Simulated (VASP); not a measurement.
BeSe2: relaxation of cell and atoms with PBE

Crystal: BeSe2.

```
Be Se
1.0
     3.42650    0.00000    0.00000
    -1.71325    2.96743    0.00000
     0.00000    0.00000    6.25695
Be Se
1 2
Direct
  0.33333 0.66667 0.50000
  0.00000 0.00000 0.79472
  0.00000 0.00000 0.20528
```

The cell was generated, and may not be a known phase.

| Item | Value |
| --- | --- |
| Program | VASP 6.6.1 |
| Task | relaxation of cell and atoms |
| Functional | PBE |
| Potentials or basis | VASP PAW PBE potentials, release 64 (Be, Se) |
| Cutoff | 600 eV |
| k mesh | 7 × 7 × 3 |
| Occupations | gaussian, width 0.2 eV |
| Spin | no spin polarisation |
| Dipole correction | no |
| Further INCAR settings | ALGO = Normal; EDIFF = 1e-07; IBRION = 2; EDIFFG = -0.08; NSW = 36; ISIF = 3 |

```json
{
  "Relaxed volume": "20.12 Å³/atom",
  "Relaxed cell": "a = 3.527 Å, b = 3.527 Å, c = 5.600 Å, α = 90.00°, β = 90.00°, γ = 120.00°",
  "Space group after relaxing (to 0.1 Å)": "P-6m2 (No. 187)",
  "Energy gained by relaxing": "452.8 meV/atom",
  "Ionic steps": "10",
  "Pressure after relaxing": "0.0 GPa",
  "Largest force after relaxing": "0.050 eV/Å",
  "Band gap on the k mesh": "zero (bands 7 and 8 overlap by 1.14 eV)"
}
```

Forces in eV/Å, atoms in the order of the input:
```
Be   0.000  0.000  0.000
Se   0.000  0.000 -0.050
Se   0.000  0.000  0.050
```

Stress tensor (GPa, compression positive):
```
-0.33  0.00  0.00
 0.00 -0.33  0.00
 0.00  0.00  0.62
```

Step by step:
```
step  energy change (eV)  largest force (eV/Å)  pressure (GPa)  volume (Å³)
   1              0.0000                2.3445           -6.29        63.62
   2             -0.7256                2.0932           -0.14        56.22
   3             -0.8998                0.9653           11.76        49.75
   4             -0.9197                1.3719            7.85        51.34
   5             -1.2711                0.3036            6.08        54.92
   6             -1.2718                0.4287            6.18        55.13
   7             -1.3221                0.5732           -2.87        62.37
   8             -1.3526                0.2336            0.11        59.43
   9             -1.3573                0.1298            0.02        59.95
  10             -1.3584                0.0496           -0.01        60.35
```

Final structure:
```cif
data_structure
_symmetry_space_group_name_H-M 'P 1'
_symmetry_Int_Tables_number 1
_cell_length_a 3.5275
_cell_length_b 3.5275
_cell_length_c 5.6001
_cell_angle_alpha 90.000
_cell_angle_beta 90.000
_cell_angle_gamma 120.000
_cell_volume 60.35
loop_
_atom_site_label
_atom_site_type_symbol
_atom_site_fract_x
_atom_site_fract_y
_atom_site_fract_z
_atom_site_occupancy
Be1 Be 0.33333 0.66667 0.50000 1
Se1 Se 0.00000 0.00000 0.73380 1
Se2 Se 0.00000 0.00000 0.26620 1
```

Levels at points of the mesh, in eV from the Fermi level:
| k point | band 4 | band 5 | band 6 | band 7 | band 8 | band 9 | band 10 | band 11 |
| --- | --- | --- | --- | --- | --- | --- | --- | --- |
| (0.00, 0.00, 0.00) | -1.50 | -1.50 | 0.93 | 0.93 | 1.94 | 2.95 | 4.60 | 4.60 |

It took 4.1 min on 1 thread of Intel Xeon 8481C, on a shared host, peak memory 0.2 GiB.

Caveat: the relaxation stopped at a loose force limit of 0.08 eV/Å, so its end isn't a converged minimum.
